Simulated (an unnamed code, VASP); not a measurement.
One calculation of BN, two programs

File POSCAR:

```
BN
1.0
    3.6096275117      0.0000000000      0.0000000000
    0.0000000000     -3.6096275117      0.0000000000
    0.0000000000      0.0000000000     -3.6096275117
B N
4 4
Direct
    0.0000000000      0.0000000000      0.0000000000
    0.5000000000      0.5000000000      0.0000000000
    0.5000000000      0.0000000000      0.5000000000
    0.0000000000      0.5000000000      0.5000000000
    0.7500000000      0.7326851940      0.7500000000
    0.2500000000      0.2500000000      0.7500000000
    0.2500000000      0.7500000000      0.2500000000
    0.7500000000      0.2500000000      0.2500000000
```

Contents of INCAR.step1:

```
PREC = Accurate
ENCUT = 1460
ISMEAR = 0
SIGMA = 0.05
LREAL = F
LASPH = T
NELM = 120
NBANDS = 26
GGA = PE
ALGO = Normal
EDIFF = 1E-5
LWAVE = T
LCHARG = F
GGA_COMPAT = F
```

File INCAR.step2:

```
PREC = Accurate
ENCUT = 1460
EDIFF = 1E-6
ISMEAR = 0
SIGMA = 0.05
LREAL = F
LASPH = T
NELM = 120
ALGO = Normal
ISIF = 2
LWAVE = F
LCHARG = F
METAGGA = R2SCAN
LMIXTAU = T
NBANDS = 26
ISTART = 1
GGA_COMPAT = F
```

The input KPOINTS:

```
regular mesh
0
Gamma
  6 6 6
```

Input for the unnamed code:

```yaml
crystal:
  lattice:
    - [3.6096275117, 0.0, 0.0]
    - [0.0, -3.6096275117, 0.0]
    - [0.0, 0.0, -3.6096275117]
  atoms:
    - { symbol: B, position: [0.0, 0.0, 0.0] }
    - { symbol: B, position: [0.5, 0.5, 0.0] }
    - { symbol: B, position: [0.5, 0.0, 0.5] }
    - { symbol: B, position: [0.0, 0.5, 0.5] }
    - { symbol: "N", position: [0.75, 0.732685194, 0.75] }
    - { symbol: "N", position: [0.25, 0.25, 0.75] }
    - { symbol: "N", position: [0.25, 0.75, 0.25] }
    - { symbol: "N", position: [0.75, 0.25, 0.25] }
basis:
  ecutwfc: 500
kpoints:
  mp_grid: { grid: [6, 6, 6] }
hamiltonian:
  xc: r2scan
scf:
  occupations: { method: gaussian, width: 0.05 }
output:
  forces: true
  stress: true
  eigenvalues: true
```

Alike in both runs: task single point; functional r2SCAN; k mesh 6 × 6 × 6; occupations gaussian, width 0.05 eV; no spin polarisation.

|  | VASP | unnamed code |
| --- | --- | --- |
| version | VASP 6.6.1 | unnamed code |
| potentials or method | VASP PAW PBE potentials, release 64 (B_h, N_h) | scalar-relativistic, plane waves, PAW |
| plane-wave cutoff (eV) | 1460 | 500 |
| valence electrons in the cell | 32 | 32 |

|  | VASP | unnamed code | unnamed code less VASP |
| --- | --- | --- | --- |
| gap on the k mesh at the Fermi level (eV) | 4.84 | 4.84 | +0.005 |
| least direct gap on the mesh (eV) | 4.84 | 4.84 | +0.005 |
| pressure (GPa) | -0.1 | 0.4 | +0.50 |
| traceless stress, the component that is largest in VASP (GPa) | -0.23 | -0.23 | -0.001 |
| rms of the force components (eV/Å) | 0.516 | 0.516 | -0.0003 |

VASP's potentials were made for PBE, not for r2SCAN. Atom by atom the forces differ by 0.001 eV/Å (rms over components).

How long it took:

- unnamed code: 5.8 s of wall time on 1 thread of an Intel Xeon 6975P-C (Granite Rapids), started by `dft run input.yaml --threads 1 --pin off --max-ram 2560MiB --backend cpu --events-out ev --progress --plain --runs-dir out`.

Each run was timed once on a host shared with other jobs, which can slow it. A run may also have computed things that aren't shown. The unnamed code was a development build.
